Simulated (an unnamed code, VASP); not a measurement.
**One calculation of YCdC4N4, two programs**

```
CELL_PARAMETERS angstrom
6.65422 0.00000 0.00000
0.00000 6.65422 0.00000
0.00000 0.00000 6.65422
ATOMIC_POSITIONS crystal
Y 0.00000 0.00000 0.00000
Cd 0.50000 0.50000 0.50000
C 0.20916 0.20916 0.20916
C 0.20916 0.79084 0.79084
C 0.79084 0.20916 0.79084
C 0.79084 0.79084 0.20916
N 0.31086 0.31086 0.31086
N 0.31086 0.68914 0.68914
N 0.68914 0.31086 0.68914
N 0.68914 0.68914 0.31086
```

Alike in both runs: task single point; functional PBE; k mesh 4 × 4 × 4; occupations gaussian, width 0.1 eV; collinear spin.

|  | VASP | unnamed code |
| --- | --- | --- |
| version | VASP 6.6.1 | unnamed code |
| potentials or method | VASP PAW PBE potentials, release 64 (Y_sv, Cd, C, N) | scalar-relativistic, plane waves, PAW |
| plane-wave cutoff (eV) | 520 | 420 |
| valence electrons in the cell | 59 | 67 |

|  | VASP | unnamed code | unnamed code less VASP |
| --- | --- | --- | --- |
| gap on the k mesh at the Fermi level (eV) | none | none | - |
| pressure (GPa) | 0.5 | 0.2 | -0.35 |
| rms of the force components (eV/Å) | 0.145 | 0.034 | -0.1114 |
| net moment per atom (μB) | 0.10 | 0.10 | 0.000 |
| size of the moment on the site where the two differ most (μB) | 0.42 | 0.21 | -0.205 |

Site moments also hang on the region over which each program counts them. Atom by atom the forces differ by 0.179 eV/Å (rms over components). A gap of «none» marks a metal or a gap that the smearing closes. One of these differences is far larger than is usual between the two programs; its cause wasn't traced. The functional is the same, so the differences come from potentials, cutoffs and numerics. VASP's potentials hold 59 valence electrons a cell and the unnamed code's 67, so a difference there can come from the potentials and not from the codes.

Noted on VASP's run: the standard files for N, O and F lose accuracy on very short bonds.

Cost of the runs:

- unnamed code: 37 s of wall time on 1 thread of an Arm Neoverse V2, started by `dft run input.yaml --threads 1 --pin off --max-ram 2560MiB --backend cpu --events-out ev --progress --plain --runs-dir out`.

Each time is that of a single run on a shared host, so it is rough. A time includes anything else that the run computed. The unnamed code was a development build.
